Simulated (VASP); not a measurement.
# SbH (P1) in VASP: single point with PBE

Aim: the single point of SbH with PBE.

Program: VASP 6.6.1. These are calculated values, not measurements. Logs are shortened: lines on timing, memory, paths and dates and some standing lists are left out, and cuts for length are marked.

## (1) The cell of the first run

The typed cell holds 4 atoms: a = 3.695 Å, b = 3.695 Å, c = 4.900 Å, α = 90.00°, β = 90.00°, γ = 120.00°.

## (2) Single point, PBE

Contents of INCAR:

```
PREC = Accurate
ENCUT = 400
EDIFF = 1E-6
ISMEAR = -1
SIGMA = 0.05
LREAL = False
LASPH = True
NELM = 120
ALGO = Normal
ISIF = 2
LWAVE = False
LCHARG = False
GGA = PE
NBANDS = 14
GGA_COMPAT = False
```

Contents of KPOINTS:

```
Automatic mesh
0
Gamma
  5 5 3
```

Contents of POSCAR:

```
SbH
1.0
    3.6948730000     -0.0000002900      0.0000000000
   -1.8474362500      3.1998551400      0.0000000000
    0.0000000000      0.0000000000      4.8999700000
Sb H
2 2
Direct
    0.3332995746      0.6654051523      0.2488341765
    0.6668420022      0.3347939661      0.7514311312
   -0.0386987981     -0.0204018646     -0.0198644073
    0.0094999195     -0.0036645400      0.4878256397
```

Potentials or basis: VASP PAW PBE potentials, release 64 (Sb, H).

The run is started by

```
cat potpaw_PBE.64/Sb/POTCAR potpaw_PBE.64/H/POTCAR > POTCAR
mpirun -np 1 vasp_std > vasp.out
```

OUTCAR:

```text
PREC = Accurate
   ENCUT = 400
   EDIFF = 1E-6
   ISMEAR = -1
   LREAL = False
   LASPH = True
   NELM = 120
   ISIF = 2
   GGA = PE

 ion  position               nearest neighbor table
   1  0.333  0.665  0.249-   2 3.23   2 3.24   2 3.24   2 3.25   2 3.26   2 3.26
   2  0.667  0.335  0.751-   1 3.23   1 3.24   1 3.24   1 3.25   1 3.26   1 3.26
   3  0.961  0.980  0.980-
   4  0.009  0.996  0.488-

  LATTYP: Found a hexagonal cell.
 ALAT       =     3.6948730000
 C/A-ratio  =     1.3261538353

  Lattice vectors:

 A1 = (   3.6948730000,  -0.0000002900,   0.0000000000)
 A2 = (  -1.8474362500,   3.1998551400,   0.0000000000)
 A3 = (   0.0000000000,   0.0000000000,   4.8999700000)

Analysis of symmetry for initial positions (statically):
=====================================================================
 Subroutine PRICEL returns:
 Original cell was already a primitive cell.

 Routine SETGRP: Setting up the symmetry group for a
 hexagonal supercell.

 Subroutine GETGRP returns: Found  1 space group operations
 (whereof  1 operations were pure point group operations)
 out of a pool of 24 trial point group operations.

The static configuration has the point symmetry C_1 .

Analysis of symmetry for dynamics (positions and initial velocities):
=====================================================================
 Subroutine PRICEL returns:
 Original cell was already a primitive cell.

 Routine SETGRP: Setting up the symmetry group for a
 hexagonal supercell.

 Subroutine GETGRP returns: Found  1 space group operations
 (whereof  1 operations were pure point group operations)
 out of a pool of 24 trial point group operations.

The dynamic configuration has the point symmetry C_1 .

 Subroutine INISYM returns: Found  1 space group operations
 (whereof  1 operations are pure point group operations),
 and found     1 'primitive' translations

----------------------------------------------------------------------------------------

                                     Primitive cell

  volume of cell :      57.9326

  direct lattice vectors                    reciprocal lattice vectors
     3.694873000 -0.000000290  0.000000000     0.270645309  0.156257059  0.000000000
    -1.847436250  3.199855140  0.000000000     0.000000025  0.312514161  0.000000000
     0.000000000  0.000000000  4.899970000     0.000000000  0.000000000  0.204082882

  length of vectors
     3.694873000  3.694873965  4.899970000     0.312514243  0.312514161  0.204082882

  position of ions in fractional coordinates (direct lattice)
     0.333299575  0.665405152  0.248834176
     0.666842002  0.334793966  0.751431131
     0.961301202  0.979598135  0.980135593
     0.009499920  0.996335460  0.487825640

  ion indices of the primitive-cell ions
   primitive index   ion index
                 1           1
                 2           2
                 3           3
                 4           4

----------------------------------------------------------------------------------------

 KPOINTS: Automatic mesh

Automatic generation of k-mesh.
 Grid dimensions read from file:
 generate k-points for:    5    5    3

 Generating k-lattice:

  Cartesian coordinates                     Fractional coordinates (reciprocal lattice)
     0.054129062  0.031251412  0.000000000     0.200000000 -0.000000000  0.000000000
     0.000000005  0.062502832  0.000000000     0.000000000  0.200000000  0.000000000
     0.000000000  0.000000000  0.068027627     0.000000000  0.000000000  0.333333333

  Length of vectors
     0.062502849  0.062502832  0.068027627

  Shift w.r.t. Gamma in fractional coordinates (k-lattice)
     0.000000000  0.000000000  0.000000000

 Subroutine IBZKPT returns following result:
 ===========================================

 Found     38 irreducible k-points:

 Following reciprocal coordinates:
            Coordinates               Weight
  0.000000  0.000000  0.000000      1.000000
  0.200000  0.000000  0.000000      2.000000
 -0.000000  0.200000  0.000000      2.000000
 -0.200000  0.200000  0.000000      2.000000
  0.400000  0.000000  0.000000      2.000000
 -0.000000  0.400000  0.000000      2.000000
[... 16 lines left out ...]
 -0.400000  0.400000  0.333333      2.000000
 -0.400000  0.000000  0.333333      2.000000
 [... further k-points ...]
   k-points           NKPTS =     38   k-points in BZ     NKDIM =     38   number of bands    NBANDS=     14
   number of dos      NEDOS =    301   number of ions     NIONS =      4
   total plane-waves  NPLWV =  18432
   dimension x,y,z NGX =    24 NGY =   24 NGZ =   32
   dimension x,y,z NGXF=    48 NGYF=   48 NGZF=   64
   ions per type =               2   2
   NGX,Y,Z   is equivalent  to a cutoff of  10.80, 10.80, 10.86 a.u.
   NGXF,Y,Z  is equivalent  to a cutoff of  21.60, 21.60, 21.71 a.u.
 SYSTEM =  unknown system
   PREC   = accura    normal or accurate (medium, high low for compatibility)
   ISTART =      0    job   : 0-new  1-cont  2-samecut
   ICHARG =      2    charge: 1-file 2-atom 10-const
   ISPIN  =      1    spin polarized calculation?
   LNONCOLLINEAR =      F non collinear calculations
   LSORBIT =      F    spin-orbit coupling
   LASPH  =      T    aspherical Exc in radial PAW
   ENCUT  =  400.0 eV  29.40 Ry    5.42 a.u.   6.03  6.03  7.99*2*pi/ulx,y,z
   NELM   =    120;   NELMIN=  2; NELMDL= -5     # of ELM steps
   EDIFF  = 0.1E-05   stopping-criterion for ELM
   LREAL  =      F    real-space projection
   EDIFFG = 0.1E-04   stopping-criterion for IOM
   NSW    =      0    number of steps for IOM
   IBRION =     -1    ionic relax: 0-MD 1-quasi-New 2-CG
   NFREE  =      0    steps in history (QN), initial steepest desc. (CG)
   ISIF   =      2    stress and relaxation
   ISYM   =      2    0-nonsym 1-usesym 2-fastsym
   POTIM  = 0.5000    time-step for ionic-motion
   TEBEG  =    0.0;   TEEND  =   0.0 temperature during run
   PSTRESS=    0.0 pullay stress
   NELECT =      12.0000    total number of electrons
   NUPDOWN=      -1.0000    fix difference up-down
   EMIN   =  10.00;   EMAX   =-10.00  energy-range for DOS
   EFERMI =   0.00;   METHOD = LEGACY
   ISMEAR =    -1;   SIGMA  =   0.05  broadening in eV -4-tet -1-fermi 0-gaus
   EFERMI_NEDOS =   21; number of points for ismear=-14 and -15
   IALGO  =     38    algorithm
   IMIX   =      4    mixing-type and parameters
     AMIX     =   0.40;   BMIX     =  1.00
     AMIX_MAG =   1.60;   BMIX_MAG =  1.00
  volume/ion in A,a.u.               =      14.48        97.74
  Fermi-wavevector in a.u.,A,eV,Ry     =   0.968637  1.830458 12.765757  0.938257
  Thomas-Fermi vector in A             =   2.098622
   LORBIT       =      0    0 simple, 1 ext, 2 COOP (PROOUT), +10 PAW based schemes
   GGA     = PE    functional components
   LHFCALC =     F    Hartree Fock is set to
   AEXX    =    0.0000 exact exchange contribution
   IVDW    =     0    specifies the selected vdW correction
   LEPSILON=     F    determine dielectric tensor
   LRPA    =     F    only Hartree local field effects (RPA)
 non-spin polarized calculation
  energy-cutoff  :      400.00
  volume of cell :       57.93
 maximum number of plane-waves:      1066
   NGX = 13   NGY = 13   NGZ = 15

 number of electron      11.9999998 magnetization

 Free energy of the ion-electron system (eV)
  ---------------------------------------------------
  ext. energy  EPLUGINS =         0.00000000
  ---------------------------------------------------
  free energy    TOTEN  =       -12.03162554 eV

  energy without entropy =      -12.01019088  energy(sigma->0) =      -12.02090821

 E-fermi :   8.5340     XC(G=0): -10.4674

 val. band max:        8.5232909465   @ k =   0.2000  -0.2000   0.3333
 cond. band min:       8.5389794213   @ k =   0.0000  -0.2000   0.3333
 fundamental gap:      0.0156884748
 Fermi energy:         8.5340216356

 k-point     1 :       0.0000    0.0000    0.0000
  band No.  band energies     occupation
      1      -5.1604      2.00000
      2       0.6887      2.00000
      3       1.5523      2.00000
      4       8.2156      1.99658
      5       9.1976      0.00000
      6       9.2316      0.00000
      7      10.8729      0.00000
      8      11.0341      0.00000
      9      11.9256      0.00000
     10      13.0324      0.00000
     11      14.2492      0.00000
     12      16.6057      0.00000
     13      16.6486      0.00000
     14      18.2981      0.00000

 k-point     2 :       0.2000    0.0000    0.0000
  band No.  band energies     occupation
      1      -4.5764      2.00000
      2       0.8920      2.00000
      3       2.1653      2.00000
      4       5.2010      2.00000
      5       7.7304      2.00000
      6       7.8729      2.00000
      7      10.0889      0.00000
      8      11.7300      0.00000
      9      11.9021      0.00000
     10      12.3288      0.00000
     11      14.7523      0.00000
     12      16.6060      0.00000
     13      16.8695      0.00000
     14      17.1922      0.00000

 k-point     3 :      -0.0000    0.2000    0.0000
  band No.  band energies     occupation
      1      -4.5755      2.00000
      2       0.9083      2.00000
      3       2.1566      2.00000
      4       5.1601      2.00000
      5       7.7126      2.00000
      6       7.8657      2.00000
      7      10.1837      0.00000
      8      11.7039      0.00000
      9      11.9292      0.00000
     10      12.3536      0.00000
     11      14.7042      0.00000
     12      16.5843      0.00000
     13      16.8431      0.00000
     14      17.2089      0.00000
[... 324 lines left out ...]
 k-point    23 :      -0.4000    0.4000    0.3333
  band No.  band energies     occupation
      1      -2.2165      2.00000
      2      -0.6391      2.00000
      3       1.7977      2.00000
      4       3.2717      2.00000
      5       7.1607      2.00000
      6       7.5238      2.00000
      7       8.6647      0.13651
      8       9.6169      0.00000
      9      10.2037      0.00000
     10      12.0604      0.00000
     11      16.3518      0.00000
     12      17.8677      0.00000
     13      18.5838      0.00000
     14      19.1334      0.00000

 k-point    24 :      -0.4000    0.0000    0.3333
  band No.  band energies     occupation
      1      -2.2248      2.00000
      2      -0.6631      2.00000
      3       1.8511      2.00000
      4       3.2901      2.00000
      5       7.1602      2.00000
      6       7.5091      2.00000
      7       8.6090      0.36498
      8       9.6224      0.00000
      9      10.2385      0.00000
     10      12.0195      0.00000
     11      16.4084      0.00000
     12      17.8570      0.00000
     13      18.5602      0.00000
     14      19.1023      0.00000

 [... further k-points ...]
[... 5 lines left out ...]
  --------------------------------------------------------------------------------------
  -------------------------------------------------------------------------------------
  Total        2.0071687      1.9323842     -0.5677888     -0.0095685     -0.0319060     -0.0363905
  in kB       55.5099998     53.4417695    -15.7026931     -0.2646264     -0.8823875     -1.0064119
  external PRESSURE =      31.0830254 kB  Pullay stress =       0.0000000 kB

 VOLUME and BASIS-vectors are now :
 -----------------------------------------------------------------------------
  energy-cutoff  :      400.00
  volume of cell :       57.93
      direct lattice vectors                 reciprocal lattice vectors
     3.694873000 -0.000000290  0.000000000     0.270645309  0.156257059  0.000000000
    -1.847436250  3.199855140  0.000000000     0.000000025  0.312514161  0.000000000
     0.000000000  0.000000000  4.899970000     0.000000000  0.000000000  0.204082882

 POSITION                                       TOTAL-FORCE (eV/Angst)
 -----------------------------------------------------------------------------------
      0.00221      2.12920      1.21928         0.032331      0.054004      0.168976
      1.84539      1.07129      3.68199         0.060941      0.068542      0.166925
      1.74214      3.13457      4.80264        -0.227855     -0.132792     -0.148591
     -1.80557      3.18813      2.39033         0.134583      0.010246     -0.187311
 -----------------------------------------------------------------------------------
    total drift:                               -0.000034     -0.000072     -0.000012

  FREE ENERGIE OF THE ION-ELECTRON SYSTEM (eV)
  ---------------------------------------------------
  free  energy   TOTEN  =       -12.0316255423 eV

  energy  without entropy=      -12.0101908784  energy(sigma->0) =      -12.02090821
```

It took 13 s on 1 thread of Intel Xeon 8481C, shared host; peak memory 0.15 GiB.

What came out:

* Free energy: -12.0316 eV
* Pressure: 3.1 GPa
* Largest force: 0.303 eV/Å
* Band gap on the k mesh: zero (bands 6 and 7 overlap by 2.94 eV)

Forces in eV/Å, atoms in the order of the input:
```
Sb   0.032  0.054  0.169
Sb   0.061  0.069  0.167
H   -0.228 -0.133 -0.149
H    0.135  0.010 -0.187
```

Levels at points of the mesh, in eV from the Fermi level:
| k point | band 3 | band 4 | band 5 | band 6 | band 7 | band 8 | band 9 | band 10 |
| --- | --- | --- | --- | --- | --- | --- | --- | --- |
| (0.00, 0.00, 0.00) | -6.98 | -0.32 | 0.66 | 0.70 | 2.34 | 2.50 | 3.39 | 4.50 |

Caveat: the k points lie up to 0.43 Å⁻¹ apart, too coarse for converged energies and pressures of a metal; spin-orbit coupling is left out, which moves the levels of the heavy elements.
